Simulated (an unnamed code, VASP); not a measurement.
# MoN2 in VASP and in the unnamed code

INCAR

```
SYSTEM = MoN2
PREC = Accurate ; ENCUT = 1330
EDIFF = 1E-6 ; ISMEAR = -1
SIGMA = 0.05 ; LREAL = .FALSE.
LASPH = .TRUE. ; NELM = 120
ALGO = Normal ; ISIF = 2
LWAVE = .FALSE. ; LCHARG = .FALSE.
GGA = PS ; NBANDS = 33
GGA_COMPAT = .FALSE.
```

File KPOINTS:

```
regular mesh
0
G
  6 6 8
  0 0 0
```

Contents of POSCAR:

```
MoN2
1.0
    4.3480530000      0.0000000000      0.0000000000
    0.0000000000      4.3480530000      0.0000000000
    0.0000000000      0.0000000000      2.7674600000
Mo N
2 4
Direct
    0.0000000000      0.0000000000      0.0000000000
    0.5000000000      0.5000000000      0.0000000000
    0.6116470000      0.8883530000      0.5000000000
    0.3883530000      0.1116470000      0.5000000000
    0.1116470000      0.6116470000      0.5000000000
    0.8883530000      0.3883530000      0.5000000000
```

Contents of input.yaml:

```yaml
crystal:
  lattice:
    - [4.348053, 0.0, 0.0]
    - [0.0, 4.348053, 0.0]
    - [0.0, 0.0, 2.76746]
  atoms:
    - { symbol: Mo, position: [0.0, 0.0, 0.0] }
    - { symbol: Mo, position: [0.5, 0.5, 0.0] }
    - { symbol: "N", position: [0.611647, 0.888353, 0.5] }
    - { symbol: "N", position: [0.388353, 0.111647, 0.5] }
    - { symbol: "N", position: [0.111647, 0.611647, 0.5] }
    - { symbol: "N", position: [0.888353, 0.388353, 0.5] }
hamiltonian:
  xc: pbesol
  pseudopotentials: { kind: paw }
kpoints:
  mp_grid: { grid: [6, 6, 8] }
scf:
  occupations: { method: fermi_dirac, width: 0.05 }
  n_extra_bands: 15
output:
  forces: true
  stress: true
  eigenvalues: true
  dos: { projected: false, de: 0.05, nscf_kmesh: { grid: [9, 9, 12] } }
```

Alike in both runs: functional PBEsol; k mesh 6 × 6 × 8; occupations fermi-dirac, width 0.05 eV; no spin polarisation.

```csv
,VASP,unnamed code
version,VASP 6.6.1,unnamed code
potentials or method,"VASP PAW PBE potentials, release 64 (Mo_sv, N_h)",unnamed-code PAW
plane-wave cutoff (eV),1330,420
valence electrons in the cell,48,48
task,single point,density of states
```

|  | VASP | unnamed code | unnamed code less VASP |
| --- | --- | --- | --- |
| gap on the k mesh at the Fermi level (eV) | none | none | - |
| pressure (GPa) | -13.8 | -14.2 | -0.42 |
| traceless stress, the component that is largest in VASP (GPa) | -0.32 | -0.25 | +0.066 |
| rms of the force components (eV/Å) | 0.024 | 0.007 | -0.0173 |

VASP's potentials were made for PBE, not for PBEsol. Atom by atom the forces differ by 0.017 eV/Å (rms over components). A gap of «none» marks a metal or a gap that the smearing closes.

Time and hardware:

|  | VASP | unnamed code |
| --- | --- | --- |
| wall time | not given | 5.2 s |
| run on | 1 core | 2 threads |
| processor | AMD EPYC 7571 | Arm Neoverse V2 |
| launch command | `mpirun -np 1 vasp_std > vasp.out` | `dft run input.yaml --threads 2 --pin off --max-ram 5632MiB --backend cpu --events-out ev --progress --plain --runs-dir out` |

Each time is that of a single run on a shared host, so it is rough. A run may also have computed things that aren't shown. The unnamed code was a development build. These times show the scale of the cost.
